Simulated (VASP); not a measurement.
# CdOs3N (Pm-3m) in VASP: single point with PBE

Aim: the single point of CdOs3N with PBE.

Program: VASP 6.6.1. These are calculated values, not measurements. Logs are shortened: lines on timing, memory, paths and dates and some standing lists are left out, and cuts for length are marked.

## Step 1: The cell of the first run

Symmetry: Pm-3m, No. 221, cubic system. Conventional cell: a = 3.972 Å, b = 3.972 Å, c = 3.972 Å, α = 90.00°, β = 90.00°, γ = 90.00°. Cd (site symmetry m-3m) has 12 Os at 2.81 Å and 8 N at 3.44 Å within 3.7 Å. Os (site symmetry 4/mmm) has 2 N at 1.99 Å within 2.6 Å. N (site symmetry m-3m) has 6 Os at 1.99 Å within 2.6 Å.

## Step 2: Single point, PBE

INCAR

```
  PREC = Accurate
  ENCUT = 600
  EDIFF = 1E-6
  ISMEAR = -1
  SIGMA = 0.1
  LREAL = False
  LASPH = True
  NELM = 120
  ALGO = Normal
  ISIF = 2
  LWAVE = False
  LCHARG = False
  GGA = PE
  NBANDS = 28
  GGA_COMPAT = False
```

KPOINTS

```
regular mesh
0
Gamma
  9 9 9
```

POSCAR

```
CdOs3N
1.0
    3.9716570000      0.0000000000      0.0000000000
    0.0000000000      3.9716570000      0.0000000000
    0.0000000000      0.0000000000      3.9716570000
Cd Os N
1 3 1
Direct
    0.0000000000      0.0000000000      0.0000000000
    0.0000000000      0.5000000000      0.5000000000
    0.5000000000      0.0000000000      0.5000000000
    0.5000000000      0.5000000000      0.0000000000
    0.5000000000      0.5000000000      0.5000000000
```

Potentials or basis: VASP PAW PBE potentials, release 64 (Cd, Os, N).

Command:

```
$ cat potpaw_PBE.64/Cd/POTCAR potpaw_PBE.64/Os/POTCAR potpaw_PBE.64/N/POTCAR > POTCAR
$ mpirun -np 1 vasp_std > vasp.out
```

OUTCAR:

```text
PREC = Accurate
   ENCUT = 600
   EDIFF = 1E-6
   ISMEAR = -1
   LREAL = False
   LASPH = True
   NELM = 120
   ISIF = 2
   GGA = PE

 ion  position               nearest neighbor table
   1  0.000  0.000  0.000-   2 2.81   3 2.81   4 2.81   2 2.81   3 2.81   2 2.81   4 2.81   2 2.81
                             3 2.81   4 2.81   3 2.81   4 2.81
   2  0.000  0.500  0.500-   5 1.99   5 1.99   4 2.81   1 2.81   1 2.81   4 2.81   1 2.81   3 2.81
                             1 2.81   3 2.81   4 2.81   3 2.81   4 2.81   3 2.81
   3  0.500  0.000  0.500-   5 1.99   5 1.99   4 2.81   1 2.81   1 2.81   4 2.81   2 2.81   4 2.81
                             2 2.81   4 2.81   1 2.81   2 2.81   1 2.81   2 2.81
   4  0.500  0.500  0.000-   5 1.99   5 1.99   3 2.81   1 2.81   2 2.81   3 2.81   2 2.81   1 2.81
                             3 2.81   3 2.81   1 2.81   2 2.81   2 2.81   1 2.81
   5  0.500  0.500  0.500-   2 1.99   3 1.99   4 1.99   4 1.99   3 1.99   2 1.99

  LATTYP: Found a simple cubic cell.
 ALAT       =     3.9716570000

  Lattice vectors:

 A1 = (   3.9716570000,   0.0000000000,   0.0000000000)
 A2 = (   0.0000000000,   3.9716570000,   0.0000000000)
 A3 = (   0.0000000000,   0.0000000000,   3.9716570000)

Analysis of symmetry for initial positions (statically):
=====================================================================
 Subroutine PRICEL returns:
 Original cell was already a primitive cell.

 Routine SETGRP: Setting up the symmetry group for a
 simple cubic supercell.

 Subroutine GETGRP returns: Found 48 space group operations
 (whereof 48 operations were pure point group operations)
 out of a pool of 48 trial point group operations.

The static configuration has the point symmetry O_h .

Analysis of symmetry for dynamics (positions and initial velocities):
=====================================================================
 Subroutine PRICEL returns:
 Original cell was already a primitive cell.

 Routine SETGRP: Setting up the symmetry group for a
 simple cubic supercell.

 Subroutine GETGRP returns: Found 48 space group operations
 (whereof 48 operations were pure point group operations)
 out of a pool of 48 trial point group operations.

The dynamic configuration has the point symmetry O_h .

 Subroutine INISYM returns: Found 48 space group operations
 (whereof 48 operations are pure point group operations),
 and found     1 'primitive' translations

----------------------------------------------------------------------------------------

                                     Primitive cell

  volume of cell :      62.6492

  direct lattice vectors                    reciprocal lattice vectors
     3.971657000  0.000000000  0.000000000     0.251784079  0.000000000  0.000000000
     0.000000000  3.971657000  0.000000000     0.000000000  0.251784079  0.000000000
     0.000000000  0.000000000  3.971657000     0.000000000  0.000000000  0.251784079

  length of vectors
     3.971657000  3.971657000  3.971657000     0.251784079  0.251784079  0.251784079

  position of ions in fractional coordinates (direct lattice)
     0.000000000  0.000000000  0.000000000
     0.000000000  0.500000000  0.500000000
     0.500000000  0.000000000  0.500000000
     0.500000000  0.500000000  0.000000000
     0.500000000  0.500000000  0.500000000

  ion indices of the primitive-cell ions
   primitive index   ion index
                 1           1
                 2           2
                 3           3
                 4           4
                 5           5

----------------------------------------------------------------------------------------

 KPOINTS: regular mesh

Automatic generation of k-mesh.
 Grid dimensions read from file:
 generate k-points for:    9    9    9

 Generating k-lattice:

  Cartesian coordinates                     Fractional coordinates (reciprocal lattice)
     0.027976009  0.000000000  0.000000000     0.111111111  0.000000000  0.000000000
     0.000000000  0.027976009  0.000000000     0.000000000  0.111111111  0.000000000
     0.000000000  0.000000000  0.027976009     0.000000000  0.000000000  0.111111111

  Length of vectors
     0.027976009  0.027976009  0.027976009

  Shift w.r.t. Gamma in fractional coordinates (k-lattice)
     0.000000000  0.000000000  0.000000000

 Subroutine IBZKPT returns following result:
 ===========================================

 Found     35 irreducible k-points:

 Following reciprocal coordinates:
            Coordinates               Weight
  0.000000  0.000000  0.000000      1.000000
  0.111111  0.000000  0.000000      6.000000
  0.222222  0.000000  0.000000      6.000000
  0.333333  0.000000  0.000000      6.000000
  0.444444  0.000000  0.000000      6.000000
  0.111111  0.111111  0.000000     12.000000
[... 16 lines left out ...]
  0.333333  0.333333  0.111111     24.000000
  0.444444  0.333333  0.111111     48.000000
 [... further k-points ...]
   k-points           NKPTS =     35   k-points in BZ     NKDIM =     35   number of bands    NBANDS=     28
   number of dos      NEDOS =    301   number of ions     NIONS =      5
   total plane-waves  NPLWV =  32768
   dimension x,y,z NGX =    32 NGY =   32 NGZ =   32
   dimension x,y,z NGXF=    64 NGYF=   64 NGZF=   64
   ions per type =               1   3   1
   NGX,Y,Z   is equivalent  to a cutoff of  13.39, 13.39, 13.39 a.u.
   NGXF,Y,Z  is equivalent  to a cutoff of  26.79, 26.79, 26.79 a.u.
 SYSTEM =  unknown system
   PREC   = accura    normal or accurate (medium, high low for compatibility)
   ISTART =      0    job   : 0-new  1-cont  2-samecut
   ICHARG =      2    charge: 1-file 2-atom 10-const
   ISPIN  =      1    spin polarized calculation?
   LNONCOLLINEAR =      F non collinear calculations
   LSORBIT =      F    spin-orbit coupling
   LASPH  =      T    aspherical Exc in radial PAW
   ENCUT  =  600.0 eV  44.10 Ry    6.64 a.u.   7.93  7.93  7.93*2*pi/ulx,y,z
   NELM   =    120;   NELMIN=  2; NELMDL= -5     # of ELM steps
   EDIFF  = 0.1E-05   stopping-criterion for ELM
   LREAL  =      F    real-space projection
   EDIFFG = 0.1E-04   stopping-criterion for IOM
   NSW    =      0    number of steps for IOM
   IBRION =     -1    ionic relax: 0-MD 1-quasi-New 2-CG
   NFREE  =      0    steps in history (QN), initial steepest desc. (CG)
   ISIF   =      2    stress and relaxation
   ISYM   =      2    0-nonsym 1-usesym 2-fastsym
   POTIM  = 0.5000    time-step for ionic-motion
   TEBEG  =    0.0;   TEEND  =   0.0 temperature during run
   PSTRESS=    0.0 pullay stress
   NELECT =      41.0000    total number of electrons
   NUPDOWN=      -1.0000    fix difference up-down
   EMIN   =  10.00;   EMAX   =-10.00  energy-range for DOS
   EFERMI =   0.00;   METHOD = LEGACY
   ISMEAR =    -1;   SIGMA  =   0.10  broadening in eV -4-tet -1-fermi 0-gaus
   EFERMI_NEDOS =   21; number of points for ismear=-14 and -15
   IALGO  =     38    algorithm
   IMIX   =      4    mixing-type and parameters
     AMIX     =   0.40;   BMIX     =  1.00
     AMIX_MAG =   1.60;   BMIX_MAG =  1.00
  volume/ion in A,a.u.               =      12.53        84.56
  Fermi-wavevector in a.u.,A,eV,Ry     =   1.421339  2.685942 27.486557  2.020205
  Thomas-Fermi vector in A             =   2.542159
   LORBIT       =      0    0 simple, 1 ext, 2 COOP (PROOUT), +10 PAW based schemes
   GGA     = PE    functional components
   LHFCALC =     F    Hartree Fock is set to
   AEXX    =    0.0000 exact exchange contribution
   IVDW    =     0    specifies the selected vdW correction
   LEPSILON=     F    determine dielectric tensor
   LRPA    =     F    only Hartree local field effects (RPA)
 non-spin polarized calculation
  energy-cutoff  :      600.00
  volume of cell :       62.65
 maximum number of plane-waves:      2103
 NGX is ok and might be reduce to    32

 number of electron      41.0000019 magnetization

 Free energy of the ion-electron system (eV)
  ---------------------------------------------------
  ext. energy  EPLUGINS =         0.00000000
  ---------------------------------------------------
  free energy    TOTEN  =       -38.15803897 eV

  energy without entropy =      -38.02273000  energy(sigma->0) =      -38.09038448

 E-fermi :   8.6874     XC(G=0): -13.7188

 val. band max:        8.6787606977   @ k =   0.4444   0.0000   0.0000
 cond. band min:       8.7287503919   @ k =   0.4444   0.4444   0.3333
 fundamental gap:      0.0499896942
 Fermi energy:         8.6874195080

 k-point     1 :       0.0000    0.0000    0.0000
  band No.  band energies     occupation
      1     -11.8421      2.00000
      2      -0.9842      2.00000
      3      -0.8642      2.00000
      4      -0.8642      2.00000
      5      -0.6464      2.00000
      6      -0.6464      2.00000
[... 20 lines left out ...]
     27      11.0803      0.00000
     28      13.6505      0.00000

 k-point     2 :       0.1111    0.0000    0.0000
  band No.  band energies     occupation
      1     -11.7468      2.00000
      2      -0.8707      2.00000
      3      -0.8200      2.00000
      4      -0.7931      2.00000
      5      -0.6247      2.00000
      6      -0.6170      2.00000
[... 20 lines left out ...]
     27      11.7970      0.00000
     28      13.7155      0.00000

 k-point     3 :       0.2222    0.0000    0.0000
  band No.  band energies     occupation
      1     -11.4900      2.00000
      2      -0.7637      2.00000
      3      -0.7072      2.00000
      4      -0.5682      2.00000
      5      -0.5405      2.00000
      6      -0.5405      2.00000
[... 20 lines left out ...]
     27      13.0344      0.00000
     28      13.7682      0.00000

 k-point     4 :       0.3333    0.0000    0.0000
  band No.  band energies     occupation
      1     -11.1655      2.00000
      2      -1.0816      2.00000
      3      -0.5777      2.00000
      4      -0.5012      2.00000
      5      -0.4495      2.00000
      6      -0.4495      2.00000
[... 20 lines left out ...]
     27      14.4631      0.00000
     28      14.4631      0.00000

 k-point     5 :       0.4444    0.0000    0.0000
  band No.  band energies     occupation
      1     -10.9295      2.00000
      2      -1.6832      2.00000
      3      -0.4927      2.00000
      4      -0.4556      2.00000
      5      -0.3879      2.00000
      6      -0.3879      2.00000
[... 20 lines left out ...]
     27      15.7967      0.00000
     28      15.8996      0.00000

 k-point     6 :       0.1111    0.1111    0.0000
  band No.  band energies     occupation
      1     -11.6512      2.00000
      2      -0.7932      2.00000
      3      -0.7625      2.00000
      4      -0.7247      2.00000
      5      -0.5966      2.00000
      6      -0.5965      2.00000
[... 463 lines left out ...]
      5      -0.4049      2.00000
      6      -0.3726      2.00000
[... 20 lines left out ...]
     27      13.8922      0.00000
     28      14.5088      0.00000

 k-point    22 :       0.4444    0.2222    0.1111
  band No.  band energies     occupation
      1     -10.4565      2.00000
      2      -1.9852      2.00000
      3      -0.8511      2.00000
      4      -0.3893      2.00000
      5      -0.3649      2.00000
      6      -0.3451      2.00000
[... 20 lines left out ...]
     27      14.4271      0.00000
     28      14.7152      0.00000

 k-point    23 :       0.3333    0.3333    0.1111
  band No.  band energies     occupation
      1     -10.3584      2.00000
      2      -1.5695      2.00000
      3      -1.5066      2.00000
      4      -0.5160      2.00000
      5      -0.3811      2.00000
      6      -0.3243      2.00000
[... 20 lines left out ...]
     27      14.4371      0.00000
     28      14.6613      0.00000

 k-point    24 :       0.4444    0.3333    0.1111
  band No.  band energies     occupation
      1     -10.1039      2.00000
      2      -2.1625      2.00000
      3      -1.6436      2.00000
      4      -0.5648      2.00000
      5      -0.3375      2.00000
      6      -0.3110      2.00000
[... 20 lines left out ...]
     27      14.7799      0.00000
     28      14.9324      0.00000

 [... further k-points ...]

------------------------ aborting loop because EDIFF is reached ----------------------------------------

  FORCE on cell =-STRESS in cart. coord.  units (eV):
  Direction    XX          YY          ZZ          XY          YZ          ZX
  --------------------------------------------------------------------------------------
  -------------------------------------------------------------------------------------
  Total       15.3861031     15.3861031     15.3861031      0.0000000     -0.0000000      0.0000000
  in kB      393.4812258    393.4812258    393.4812258      0.0000000     -0.0000000      0.0000000
  external PRESSURE =     393.4812258 kB  Pullay stress =       0.0000000 kB

 VOLUME and BASIS-vectors are now :
 -----------------------------------------------------------------------------
  energy-cutoff  :      600.00
  volume of cell :       62.65
      direct lattice vectors                 reciprocal lattice vectors
     3.971657000  0.000000000  0.000000000     0.251784079  0.000000000  0.000000000
     0.000000000  3.971657000  0.000000000     0.000000000  0.251784079  0.000000000
     0.000000000  0.000000000  3.971657000     0.000000000  0.000000000  0.251784079

 POSITION                                       TOTAL-FORCE (eV/Angst)
 -----------------------------------------------------------------------------------
      0.00000      0.00000      0.00000         0.000000      0.000000      0.000000
      0.00000      1.98583      1.98583         0.000000      0.000000      0.000000
      1.98583      0.00000      1.98583         0.000000      0.000000      0.000000
      1.98583      1.98583      0.00000         0.000000      0.000000      0.000000
      1.98583      1.98583      1.98583         0.000000      0.000000      0.000000
 -----------------------------------------------------------------------------------
    total drift:                                0.000000     -0.000000     -0.000000

  FREE ENERGIE OF THE ION-ELECTRON SYSTEM (eV)
  ---------------------------------------------------
  free  energy   TOTEN  =       -38.1580389674 eV

  energy  without entropy=      -38.0227299982  energy(sigma->0) =      -38.09038448
```

Wall time 54 s (1 thread of Intel Xeon (Emerald Rapids), shared host); peak memory 0.23 GiB.

Results:

* Free energy: -38.1580 eV
* Pressure: 39.3 GPa
* Band gap on the k mesh: zero (an odd number of electrons rules out a gap without spin polarisation)

Caveat: the cell stands under pressure; spin-orbit coupling is left out, which moves the levels of the heavy elements.

The gap in the log of VASP goes by the Fermi energy; the results here count the filled bands.